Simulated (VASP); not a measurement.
WC: single point with PBE

Crystal: WC.

```xyz
2
Lattice="2.9000 0.0000 0.0000 -1.4500 2.5115 0.0000 0.0000 0.0000 2.8300" Properties=species:S:1:pos:R:3 pbc="T T T"
W     0.0000    0.0000    0.0000
C     0.0000    1.6743    1.4150
```

```yaml
Program: VASP 6.6.1
Task: single point
Functional: PBE
Potentials_or_basis: VASP PAW PBE potentials, release 64 (W_sv, C)
Cutoff: 600 eV
k_mesh: 9 × 9 × 6
Occupations: gaussian, width 0.1 eV
Spin: no spin polarisation
Dipole_correction: no
Further_INCAR_settings: ALGO = Normal; EDIFF = 1e-06; NBANDS = 16
```

The pressure is 9.7 GPa and the band gap on the k mesh is zero (bands 9 and 10 overlap by 1.20 eV).

Stress tensor (GPa, compression positive):
```
10.06  0.00  0.00
 0.00 10.06  0.00
 0.00  0.00  8.97
```

Levels at points of the mesh, in eV from the Fermi level:
```tsv
k point	band 7	band 8	band 9	band 10	band 11	band 12
(0.00, 0.00, 0.00)	-3.38	-3.38	0.06	3.24	3.24	5.64
(0.00, 0.00, 0.50)	-2.06	-2.06	-0.61	-0.61	3.67	4.51
```

It took 8.6 s on 1 thread of Intel Xeon 8481C (shared host), peak memory 0.15 GiB.

Caveat: the k points lie up to 0.37 Å⁻¹ apart, too coarse for converged energies and pressures of a metal; spin-orbit coupling is left out, which moves the levels of the heavy elements.
